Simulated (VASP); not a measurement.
# La (Fd-3m) in VASP: further runs, part 2 of 2

VASP 6.6.1.

### Step 3. Relaxation of cell and atoms, PBE, target pressure 65 GPa, at which the enthalpy is minimised

This run uses another cell than the first one, of 23.76 Å³/atom.

Input file INCAR:

```
SYSTEM = La
ALGO = Normal
EDIFF = 1E-6
EDIFFG = -0.005
ENCUT = 600
GGA = PE
IBRION = 2
ISIF = 3
ISMEAR = -1
LASPH = .True.
LCHARG = .False.
LREAL = .False.
LWAVE = .False.
NELM = 100
NSW = 32
PREC = Accurate
PSTRESS = 650.0
SIGMA = 0.05
```

Input file KPOINTS:

```
k-points
0
Gamma
  12 12 12
  0 0 0
```

Input file POSCAR:

```
La
1.0
    0.0000000000      2.8749032306      2.8749032306
    2.8749032306      0.0000000000      2.8749032306
    2.8749032306      2.8749032306      0.0000000000
La
2
Direct
   -0.1250000000     -0.1250000000     -0.1250000000
    0.1250000000      0.1250000000      0.1250000000
```

Potentials or basis: VASP PAW PBE potentials, release 64 (La).

Run with:

```bash
$ cat potpaw_PBE.64/La/POTCAR > POTCAR
$ mpirun -np 1 vasp_std > vasp.out
```

OUTCAR:

```text
SYSTEM = La
   EDIFF = 1E-6
   EDIFFG = -0.005
   ENCUT = 600
   GGA = PE
   IBRION = 2
   ISIF = 3
   ISMEAR = -1
   LASPH = .True.
   LREAL = .False.
   NELM = 100
   NSW = 32
   PREC = Accurate
   PSTRESS = 650.0

 ion  position               nearest neighbor table
   1  0.875  0.875  0.875-   2 2.49   2 2.49   2 2.49   2 2.49
   2  0.125  0.125  0.125-   1 2.49   1 2.49   1 2.49   1 2.49

  LATTYP: Found a face centered cubic cell.
 ALAT       =     5.7498064612

  Lattice vectors:

 A1 = (   0.0000000000,   2.8749032306,   2.8749032306)
 A2 = (   2.8749032306,   0.0000000000,   2.8749032306)
 A3 = (   2.8749032306,   2.8749032306,   0.0000000000)

Analysis of symmetry for initial positions (statically):
=====================================================================
 Subroutine PRICEL returns:
 Original cell was already a primitive cell.

 Routine SETGRP: Setting up the symmetry group for a
 face centered cubic supercell.

 Subroutine GETGRP returns: Found 48 space group operations
 (whereof 12 operations were pure point group operations)
 out of a pool of 48 trial point group operations.

The static configuration has the point symmetry D_3d.
 The point group associated with its full space group is O_h .

[... 171 lines left out ...]
  external PRESSURE =      -4.7379728 kB  Pullay stress =     650.0000000 kB
[... 63 lines left out ...]
--------------------------------------- Ionic step        3  -------------------------------------------

 number of electron      21.9999999 magnetization

 Free energy of the ion-electron system (eV)
  ---------------------------------------------------
  ext. energy  EPLUGINS =         0.00000000
  ---------------------------------------------------
  free energy    TOTEN  =        -4.23634154 eV

  energy without entropy =       -4.22985110  energy(sigma->0) =       -4.23309632

 E-fermi :  12.1750     XC(G=0): -11.2273

 val. band max:       12.1715002793   @ k =  -0.3333   0.5000   0.1667
 cond. band min:      12.1802938063   @ k =   0.4167   0.3333   0.0000
 fundamental gap:      0.0087935271
 Fermi energy:        12.1749612860

 k-point     1 :       0.0000    0.0000    0.0000
  band No.  band energies     occupation
      1     -22.3470      2.00000
      2     -16.9491      2.00000
      3      -6.2589      2.00000
      4      -6.2589      2.00000
      5      -6.2589      2.00000
      6      -2.1486      2.00000
      7      -2.1486      2.00000
      8      -2.1486      2.00000
      9       9.9245      2.00000
     10      11.0121      2.00000
     11      11.0121      2.00000
     12      13.3539      0.00000
     13      13.3539      0.00000
     14      13.3539      0.00000
[... 401 lines left out ...]
      2     -19.0418      2.00000
      3      -7.4803      2.00000
      4      -7.0087      2.00000
      5      -5.2061      2.00000
      6      -1.5410      2.00000
      7      -0.7467      2.00000
      8       0.0565      2.00000
      9       9.7475      2.00000
     10      10.8003      2.00000
     11      11.1142      2.00000
     12      12.8370      0.00000
     13      12.9834      0.00000
     14      13.1595      0.00000
     15      14.4746      0.00000

 [... further k-points ...]

------------------------ aborting loop because EDIFF is reached ----------------------------------------

  FORCE on cell =-STRESS in cart. coord.  units (eV):
  Direction    XX          YY          ZZ          XY          YZ          ZX
  --------------------------------------------------------------------------------------
  -------------------------------------------------------------------------------------
  Total       19.2463068     19.2463068     19.2463068     -0.0000000      0.0000000     -0.0000000
  in kB      649.9254443    649.9254443    649.9254443     -0.0000000      0.0000000     -0.0000000
  external PRESSURE =      -0.0745557 kB  Pullay stress =     650.0000000 kB
[... 21 lines left out ...]
  energy  without entropy=       -4.2298511040  energy(sigma->0) =       -4.23309632

  enthalpy is  TOTEN    =        15.0121731211 eV   P V=       19.2485146575

 reached required accuracy - stopping structural energy minimisation
```

OSZICAR:

```text
N       E                     dE             d eps       ncg     rms          rms(c)
DAV:   1     0.254942273062E+03    0.25494E+03   -0.87795E+03  2192   0.255E+03
DAV:   2     0.400142651124E+02   -0.21493E+03   -0.21280E+03  3294   0.392E+02
DAV:   3     0.399440859072E+00   -0.39615E+02   -0.39261E+02  3792   0.185E+02
[... 23 lines left out ...]
DAV:   3    -0.423641595546E+01    0.13643E-02   -0.92206E-03  3649   0.119E+00    0.467E-02
DAV:   4    -0.423635604599E+01    0.59909E-04   -0.76666E-04  3874   0.415E-01    0.318E-02
DAV:   5    -0.423634451932E+01    0.11527E-04   -0.12273E-04  4281   0.118E-01    0.122E-02
DAV:   6    -0.423634164189E+01    0.28774E-05   -0.22146E-05  3749   0.655E-02    0.191E-03
DAV:   7    -0.423634153645E+01    0.10544E-06   -0.95065E-07  2441   0.131E-02
   3 F= 0.15012173E+02 E0= 0.15015418E+02  d E =-.120505E-03
```

Run time: 62 s. Hardware: 1 thread of Intel Xeon 6975P-C (Granite Rapids), shared host; peak memory 0.23 GiB.

Results:

```
Free energy                                                : -4.2363 eV
Relaxed volume                                             : 23.72 Å³/atom
Relaxed cell                                               : a = 4.064 Å, b = 4.064 Å, c = 4.064 Å, α = 60.00°, β = 60.00°, γ = 60.00°
Space group after relaxing (to 0.1 Å)                      : Fd-3m (No. 227)
Energy change on relaxing (the run minimises the enthalpy) : +15.6 meV/atom
Ionic steps                                                : 3
Pressure after relaxing                                    : 65.0 GPa
Band gap on the k mesh                                     : zero (bands 11 and 12 overlap by 0.27 eV)
```

Step by step:
```tsv
step	energy change (eV)	largest force (eV/Å)	pressure (GPa)	volume (Å³)
1	0.0000	0.0000	64.53	47.52
2	0.1985	0.0000	67.61	47.04
3	0.0312	0.0000	64.99	47.45
```

Final structure:
```xyz
2
Lattice="0.0000 2.8733 2.8733 2.8733 0.0000 2.8733 2.8733 2.8733 0.0000" Properties=species:S:1:pos:R:3 pbc="T T T"
La    5.0284    5.0284    5.0284
La    0.7183    0.7183    0.7183
```

Caveat: the cell is relaxed towards a set pressure, so the run minimises the enthalpy, not the energy; spin-orbit coupling is left out, which moves the levels of the heavy elements.
